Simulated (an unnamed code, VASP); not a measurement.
# Ir2Ru3 in VASP and in the unnamed code

The input INCAR:

```
SYSTEM = Ir2Ru3
PREC = Accurate
ENCUT = 520
EDIFF = 1E-6
ISMEAR = 0
SIGMA = 0.1
LREAL = .False.
LASPH = .True.
NELM = 150
ALGO = Fast
ISIF = 2
LWAVE = .False.
LCHARG = .False.
ISPIN = 2
MAGMOM = 1 1 1 1 1 1 1 1 1 1
LORBIT = 11
LMAXMIX = 4
GGA = PE
NBANDS = 75
```

The input KPOINTS:

```
regular mesh
0
Gamma
  6 6 1
  0 0 0
```

Contents of POSCAR:

```
Ir2Ru3
1.0
    2.7573002260      0.0000000000      0.0000000000
   -1.3786501130      2.3878920416      0.0000000000
    0.0000000000      0.0000000000     21.4356407491
Ru Ir
6 4
Direct
    0.3333333333      0.6666666667      0.9520335886
    0.3333333333      0.6666666667      0.5479664114
    0.3333333333      0.6666666667      0.7500000000
    0.6666666667      0.3333333333      0.0479664114
    0.6666666667      0.3333333333      0.2500000000
    0.6666666667      0.3333333333      0.4520335886
    0.3333333333      0.6666666667      0.1498746314
    0.3333333333      0.6666666667      0.3501253686
    0.6666666667      0.3333333333      0.6498746314
    0.6666666667      0.3333333333      0.8501253686
```

Input for the unnamed code:

```yaml
crystal:
  lattice:
    - [2.757300226, 0.0, 0.0]
    - [-1.378650113, 2.3878920416, 0.0]
    - [0.0, 0.0, 21.4356407491]
  atoms:
    - { symbol: Ru, position: [0.3333333333, 0.6666666667, 0.9520335886], spin: 1.0 }
    - { symbol: Ru, position: [0.3333333333, 0.6666666667, 0.5479664114], spin: 1.0 }
    - { symbol: Ru, position: [0.3333333333, 0.6666666667, 0.75], spin: 1.0 }
    - { symbol: Ru, position: [0.6666666667, 0.3333333333, 0.0479664114], spin: 1.0 }
    - { symbol: Ru, position: [0.6666666667, 0.3333333333, 0.25], spin: 1.0 }
    - { symbol: Ru, position: [0.6666666667, 0.3333333333, 0.4520335886], spin: 1.0 }
    - { symbol: Ir, position: [0.3333333333, 0.6666666667, 0.1498746314], spin: 1.0 }
    - { symbol: Ir, position: [0.3333333333, 0.6666666667, 0.3501253686], spin: 1.0 }
    - { symbol: Ir, position: [0.6666666667, 0.3333333333, 0.6498746314], spin: 1.0 }
    - { symbol: Ir, position: [0.6666666667, 0.3333333333, 0.8501253686], spin: 1.0 }
basis:
  ecutwfc: 420
kpoints:
  mp_grid: { grid: [6, 6, 1] }
hamiltonian:
  xc: pbe
scf:
  occupations: { method: gaussian, width: 0.1 }
  lower_state_search: "off"
output:
  forces: true
  stress: true
  eigenvalues: true
  populations: true
magnetization:
  spin_polarized: true
```

Alike in both runs: task single point; functional PBE; k mesh 6 × 6 × 1; occupations gaussian, width 0.1 eV; collinear spin.

```csv
,VASP,unnamed code
version,VASP 6.6.1,unnamed code
potentials or method,"VASP PAW PBE potentials, release 64 (Ru_pv, Ir)","scalar-relativistic, plane waves, PAW"
plane-wave cutoff (eV),520,420
valence electrons in the cell,120,164
```

The unnamed code gave:

```
gap on the k mesh at the Fermi level (eV)                     : none
pressure (GPa)                                                : 0.0
traceless stress, the component that is largest in VASP (GPa) : 0.06
rms of the force components (eV/Å)                            : 0.003
net moment per atom (μB)                                      : 0.00
```

**Question.** What did VASP give for the same quantities?

**Answer.** gap on the k mesh at the Fermi level (eV): none; pressure (GPa): 0.2; traceless stress, the component that is largest in VASP (GPa): 0.14; rms of the force components (eV/Å): 0.005; net moment per atom (μB): 0.01.

Atom by atom the forces differ by 0.005 eV/Å (rms over components). A gap of «none» marks a metal or a gap that the smearing closes. VASP's potentials hold 120 valence electrons a cell and the unnamed code's 164, so a difference there can come from the potentials and not from the codes. The unnamed code's warnings: seeded moment not kept.

The k mesh is coarse, so the values compare programs but aren't converged. Spin-orbit coupling is off throughout.

Cost of the runs:

- unnamed code: 20 s of wall time on 1 thread of an Intel Xeon Platinum 8488C (Sapphire Rapids), started by `dft run input.yaml --threads 1 --pin off --max-ram 2560MiB --backend cpu --events-out ev --progress --plain --runs-dir out`.

Each run was timed once on a shared host, so it is rough. A run may also have computed things that aren't shown. The unnamed code was a development build. These times show the scale of the cost.
